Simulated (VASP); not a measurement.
# Si (R-3m) in VASP: notebook, part 2 of 2

VASP 6.6.1.

## Step 3: Relaxation of cell and atoms, PBE

INCAR

```
SYSTEM = Si
ALGO = Normal
EDIFF = 1E-6
EDIFFG = -0.04
ENCUT = 600
GGA = PE
IBRION = 2
ISIF = 3
ISMEAR = 0
LASPH = .TRUE.
LCHARG = .FALSE.
LREAL = .FALSE.
LWAVE = .FALSE.
NELM = 60
NSW = 90
PREC = Accurate
SIGMA = 0.1
```

KPOINTS

```
k-points
0
G
  6 6 6
  0 0 0
```

POSCAR

```
Si
1.0
    2.7676769600      1.5979190400      3.5252503400
   -2.7676769600      1.5979190400      3.5252503400
    0.0000000000     -3.1958380700      3.5252503400
Si
6
Direct
    0.1337081600      0.1337081600      0.5468948000
    0.5468948000      0.1337081600      0.1337081600
    0.1337081600      0.5468948000      0.1337081600
    0.4531052000      0.8662918400      0.8662918400
    0.8662918400      0.8662918400      0.4531052000
    0.8662918400      0.4531052000      0.8662918400
```

Potentials or basis: VASP PAW PBE potentials, release 64 (Si).

Command:

```bash
cat potpaw_PBE.64/Si/POTCAR > POTCAR
mpirun -np 1 vasp_std > vasp.out
```

It took 13 min on 1 thread of AMD EPYC 7R13, shared host; peak memory 0.22 GiB.

It converged, with:

- Free energy: -30.3745 eV
- Relaxed volume: 19.41 Å³/atom
- Relaxed cell: a = 4.988 Å, b = 4.988 Å, c = 4.988 Å, α = 77.53°, β = 77.53°, γ = 77.53°
- Space group after relaxing (to 0.05 Å): R-3m (No. 166)
- Energy gained by relaxing: 336.6 meV/atom
- Ionic steps: 12
- Pressure after relaxing: 0.2 GPa
- Largest force after relaxing: 0.037 eV/Å
- Band gap on the k mesh: zero (band 12 reaches 8.64 eV, above the bottom of band 13 at 5.90 eV)

Forces on the atoms (eV/Å):
```
Si   0.000 -0.029 -0.023
Si   0.025  0.014 -0.023
Si  -0.025  0.014 -0.023
Si  -0.025 -0.014  0.023
Si   0.000  0.029  0.023
Si   0.025 -0.014  0.023
```

Stress tensor (GPa, compression positive):
```
0.25 0.00 0.00
0.00 0.25 0.00
0.00 0.00 0.03
```

Step by step:
```
step  energy change (eV)  largest force (eV/Å)  pressure (GPa)  volume (Å³)
   1              0.0000                1.4141           26.97        93.54
   2             -1.2207                0.7819           -7.72       133.63
   3             -1.7655                0.3561            0.16       115.93
   4             -1.7649                0.3735           -0.16       116.41
   5             -1.8230                0.2959           -0.37       116.97
   6             -1.9704                0.0384           -1.20       118.55
   7             -1.8000                0.7108           -3.33       121.13
   8             -1.9910                0.1969           -1.67       119.24
   9             -2.0145                0.1198           -0.01       116.70
  10             -2.0156                0.1228           -0.31       117.13
  11             -2.0192                0.0662           -0.02       116.72
  12             -2.0198                0.0366            0.17       116.46
```

Final structure:
```yaml
crystal:
  lattice:
    - [3.12340, 1.80330, 3.44620]
    - [-3.12340, 1.80330, 3.44620]
    - [0.00000, -3.60659, 3.44620]
  atoms:
    - { symbol: Si, position: [0.13840, 0.13840, 0.55393] }
    - { symbol: Si, position: [0.55393, 0.13840, 0.13840] }
    - { symbol: Si, position: [0.13840, 0.55393, 0.13840] }
    - { symbol: Si, position: [0.44607, 0.86160, 0.86160] }
    - { symbol: Si, position: [0.86160, 0.86160, 0.44607] }
    - { symbol: Si, position: [0.86160, 0.44607, 0.86160] }
```

Levels at points of the mesh, in eV from the Fermi level:
```
           k point  band 9  band 10  band 11  band 12  band 13  band 14  band 15  band 16
(0.00, 0.00, 0.00)   -3.23    -2.74    -1.13    -1.13    -0.24     0.48     1.08     2.64
(0.50, 0.00, 0.00)   -3.53    -2.90    -2.07    -0.25    -0.05     1.23     2.08     2.36
(0.50, 0.50, 0.00)   -3.26    -2.56    -1.03    -0.80    -0.59     1.16     3.14     3.22
(0.50, 0.50, 0.50)   -1.42    -1.42     1.03     2.15     2.15     2.74     2.92     2.92
```

Caveat: the volume moved by over 15 % at a fixed basis, so the end points are rough.

## Step 4: Single point, PBE

INCAR

```
PREC = Accurate ; ENCUT = 520
EDIFF = 1E-6 ; ISMEAR = 0
SIGMA = 0.1 ; LREAL = F
LASPH = T ; NELM = 60
ALGO = Normal ; ISIF = 2
LWAVE = F ; LCHARG = F
GGA = PE ; NBANDS = 21
```

KPOINTS

```
Automatic mesh
0
Gamma
  12 12 12
```

POSCAR

```
Si
1.0
    3.1376280419      1.8115103947      3.4262694032
   -3.1376280419      1.8115103947      3.4262694032
    0.0000000000     -3.6230207893      3.4262694032
Si
6
Direct
    0.1389826021      0.1389826021      0.5552421172
    0.5552421172      0.1389826021      0.1389826021
    0.1389826021      0.5552421172      0.1389826021
    0.4447578828      0.8610173979      0.8610173979
    0.8610173979      0.8610173979      0.4447578828
    0.8610173979      0.4447578828      0.8610173979
```

Potentials or basis: VASP PAW PBE potentials, release 64 (Si).

Command:

```bash
cat potpaw_PBE.64/Si/POTCAR > POTCAR
mpirun -np 1 vasp_std > vasp.out
```

OUTCAR:

```text
PREC = Accurate
   ENCUT = 520
   EDIFF = 1E-6
   ISMEAR = 0
   LREAL = F
   LASPH = T
   NELM = 60
   ISIF = 2
   GGA = PE

 ion  position               nearest neighbor table
   1  0.139  0.139  0.555-   5 2.36   4 2.40   6 2.40   3 2.61   2 2.61
   2  0.555  0.139  0.139-   4 2.36   5 2.40   6 2.40   3 2.61   1 2.61
   3  0.139  0.555  0.139-   6 2.36   5 2.40   4 2.40   2 2.61   1 2.61
   4  0.445  0.861  0.861-   2 2.36   1 2.40   3 2.40   6 2.61   5 2.61
   5  0.861  0.861  0.445-   1 2.36   2 2.40   3 2.40   4 2.61   6 2.61
   6  0.861  0.445  0.861-   3 2.36   1 2.40   2 2.40   4 2.61   5 2.61

  LATTYP: Found a trigonal (rhomboedric) cell.
[... 783 lines left out ...]
  Total       -0.0306980     -0.0306980     -0.0471030      0.0000000     -0.0000000     -0.0000000
  in kB       -0.4209252     -0.4209252     -0.6458686      0.0000000     -0.0000000     -0.0000000
  external PRESSURE =      -0.4959063 kB  Pullay stress =       0.0000000 kB

 VOLUME and BASIS-vectors are now :
 -----------------------------------------------------------------------------
  energy-cutoff  :      520.00
  volume of cell :      116.85
      direct lattice vectors                 reciprocal lattice vectors
     3.137628042  1.811510395  3.426269403     0.159356046  0.092004256  0.097287543
    -3.137628042  1.811510395  3.426269403    -0.159356046  0.092004256  0.097287543
     0.000000000 -3.623020789  3.426269403     0.000000000 -0.184008513  0.097287543

 POSITION                                       TOTAL-FORCE (eV/Angst)
 -----------------------------------------------------------------------------------
      0.00000     -1.50812      2.85479         0.000000     -0.002364     -0.004400
      1.30607      0.75406      2.85479         0.002048      0.001182     -0.004400
     -1.30607      0.75406      2.85479        -0.002048      0.001182     -0.004400
     -1.30607     -0.75406      7.42402        -0.002048     -0.001182      0.004400
      0.00000      1.50812      7.42402         0.000000      0.002364      0.004400
      1.30607     -0.75406      7.42402         0.002048     -0.001182      0.004400
 -----------------------------------------------------------------------------------
    total drift:                               -0.000000     -0.000000      0.000000

  FREE ENERGIE OF THE ION-ELECTRON SYSTEM (eV)
  ---------------------------------------------------
  free  energy   TOTEN  =       -30.3608783650 eV

  energy  without entropy=      -30.3496581313  energy(sigma->0) =      -30.35526825
```

stdout:

```text
POSCAR found type information on POSCAR Si
 POSCAR found :  1 types and       6 ions
 scaLAPACK will be used
 LDA part: xc-table for (Slater+PW92), standard interpolation
 POSCAR, INCAR and KPOINTS ok, starting setup
 FFT: planning ... GRIDC
 FFT: planning ... GRID_SOFT
 FFT: planning ... GRID
 WAVECAR not read
 entering main loop
```

Run time: 11 min. Hardware: 1 thread of AMD EPYC 7R13, shared host; peak memory 0.42 GiB.

Results:

```
Free energy            : -30.3609 eV
Pressure               : 0.0 GPa
Largest force          : 0.005 eV/Å
Band gap on the k mesh : zero (band 12 reaches 8.74 eV, above the bottom of band 13 at 5.70 eV)
```

Forces on the atoms (eV/Å):
```
Si   0.000 -0.002 -0.004
Si   0.002  0.001 -0.004
Si  -0.002  0.001 -0.004
Si  -0.002 -0.001  0.004
Si   0.000  0.002  0.004
Si   0.002 -0.001  0.004
```

## Step 5: Overview

```csv
task,cell,k mesh,cutoff (eV),smearing,gap on the mesh (eV),pressure (GPa),largest force (eV/Å)
single point,"a = 4.987, b = 4.987, c = 9.973 Å, angles 78.0°, 12 atoms",4 × 4 × 2,520,gaussian 0.2 eV,none,0.2,0.06
relaxation of cell and atoms,"relaxed from a = 4.758 Å, angles 71.1°, 6 atoms",6 × 6 × 6,600,gaussian 0.1 eV,none,0.2,0.04
single point,"a = 4.987 Å, angles 78.0°, 6 atoms",12 × 12 × 12,520,gaussian 0.1 eV,none,0.0,-
```

Alike in all rows: level PBE; potentials or basis VASP PAW PBE potentials, release 64 (Si); no spin polarisation.

Caveats: the volume moved by over 15 % at a fixed basis, so the end points are rough (some runs).

Total energies depend on the potentials used, so only differences within one code and one set of settings carry meaning.
